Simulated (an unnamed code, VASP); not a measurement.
# Two plane-wave programs on Co

File INCAR:

```
PREC = Accurate ; ENCUT = 520
EDIFF = 1E-7 ; ISMEAR = -1
SIGMA = 0.05 ; LREAL = F
LASPH = T ; NELM = 150
ALGO = Normal ; ISIF = 2
LWAVE = F ; LCHARG = T
ISPIN = 2 ; MAGMOM = 1.748 1.748 1.764 1.764
LORBIT = 11 ; LMAXMIX = 4
GGA = RP ; LELF = T
LVHAR = T ; NBANDS = 30
```

KPOINTS

```
regular mesh
0
Gamma
  16 16 5
```

File POSCAR:

```
Co
1.0
    2.5839749793      0.0000000000      0.0000000000
   -1.2919874897      2.2377879748      0.0000000000
    0.0000000000      0.0000000000      8.3840240671
Co
4
Direct
    1.0000000000      1.0000000000      0.0000000000
    1.0000000000      1.0000000000      0.5000000000
    0.3333333333      0.6666666667      0.2500000000
    0.6666666667      0.3333333333      0.7500000000
```

Input for the unnamed code:

```yaml
crystal:
  lattice:
    - [2.5839749793, 0.0, 0.0]
    - [-1.2919874897, 2.2377879748, 0.0]
    - [0.0, 0.0, 8.3840240671]
  atoms:
    - { symbol: Co, position: [1.0, 1.0, 0.0], spin: 1.748 }
    - { symbol: Co, position: [1.0, 1.0, 0.5], spin: 1.748 }
    - { symbol: Co, position: [0.3333333333, 0.6666666667, 0.25], spin: 1.764 }
    - { symbol: Co, position: [0.6666666667, 0.3333333333, 0.75], spin: 1.764 }
hamiltonian:
  xc: rpbe
  pseudopotentials:
    kind: paw
    paw:
      Co: "pseudopotentials/Co.paw"
basis:
  ecutwfc: 420
  fft_grid_basis: typed
kpoints:
  mp_grid: { grid: [16, 16, 5], shift: [0, 0, 0] }
magnetization:
  spin_polarized: true
scf:
  occupations: { method: fermi_dirac, width: 0.05 }
  lower_state_search: "off"
output:
  stress: true
```

Alike in both runs: task single point; functional RPBE; k mesh 16 × 16 × 5; occupations fermi-dirac, width 0.05 eV; collinear spin.

|  | VASP | unnamed code |
| --- | --- | --- |
| version | VASP 6.6.1 | unnamed code |
| potentials or method | VASP PAW PBE potentials, release 64 (Co) | plane waves (420 eV) with PAW, scalar-relativistic |
| plane-wave cutoff (eV) | 520 | 420 |
| valence electrons in the cell | 36 | 68 |

|  | VASP | unnamed code | unnamed code less VASP |
| --- | --- | --- | --- |
| pressure (GPa) | -12.5 | -12.4 | +0.12 |
| traceless stress, the component that is largest in VASP (GPa) | -0.11 | 0.06 | +0.179 |
| net moment per atom (μB) | 1.72 | 1.74 | +0.012 |
| size of the moment on the site where the two differ most (μB) | 1.76 | 1.82 | +0.059 |

VASP's potentials were made for PBE, not for RPBE. Site moments also hang on the region over which each program counts them. The functional is the same, so the differences come from potentials, cutoffs and numerics. VASP's potentials hold 36 valence electrons a cell and the unnamed code's 68, so a difference there can come from the potentials and not from the codes.

Run times:

- unnamed code: 14 s of wall time on 2 threads of an Intel Xeon Platinum 8488C (Sapphire Rapids), started by `dft run input.yaml --threads 2 --pin off --max-ram 5120MiB --backend cpu --events-out ev --progress --plain --runs-dir out`.

Each run was timed once on a shared host, so it is rough. A run may also have computed things that aren't shown. The unnamed code was a development build.
